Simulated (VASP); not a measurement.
**Ru: single point with r2SCAN**

Ru, a slab with vacuum:

```xyz
9
Lattice="2.7023 0.0000 0.0000 -1.3512 2.3403 0.0000 0.0000 0.0000 32.0639" Properties=species:S:1:pos:R:3 pbc="T T T"
Ru    1.3512    0.7801    7.5000
Ru    0.0000    1.5602    9.6330
Ru    1.3512    0.7801   11.7660
Ru    0.0000    1.5602   13.8989
Ru    1.3512    0.7801   16.0319
Ru    0.0000    1.5602   18.1649
Ru    1.3512    0.7801   20.2979
Ru    0.0000    1.5602   22.4309
Ru    1.3512    0.7801   24.5639
```

This cell differs from its parent crystal: atoms taken out.

- Program: VASP 6.6.1
- Task: single point
- Functional: r2SCAN
- Potentials or basis: VASP PAW PBE potentials, release 64 (Ru_pv)
- Cutoff: 520 eV
- k mesh: 15 × 15 × 1
- Occupations: gaussian, width 0.1 eV
- Spin: no spin polarisation
- Dipole correction: yes
- Further INCAR settings: ALGO = Normal; EDIFF = 1e-07; NBANDS = 73

| Property | Result |
| --- | --- |
| Largest force | 0.759 eV/Å |
| Band gap on the k mesh | zero (bands 63 and 64 overlap by 2.59 eV) |

Forces in eV/Å, atoms in the order of the input:
```
Ru   0.000  0.000  0.759
Ru   0.000  0.000 -0.742
Ru   0.000  0.000 -0.214
Ru   0.000  0.000  0.138
Ru   0.000  0.000  0.000
Ru   0.000  0.000 -0.138
Ru   0.000  0.000  0.214
Ru   0.000  0.000  0.742
Ru   0.000  0.000 -0.759
```

Levels at points of the mesh, in eV from the Fermi level:
```tsv
k point	band 60	band 61	band 62	band 63	band 64	band 65
(0.00, 0.00, 0.00)	-1.95	-1.30	-1.30	-0.98	-0.89	-0.89
```

Wall time 91 min on 1 thread of Oxide Virtual Turin-like Processor (shared host), peak memory 0.47 GiB.

Caveat: the cell differs from its parent crystal (atoms taken out); the PAW data sets were made with another functional, which shifts forces and pressure a little.
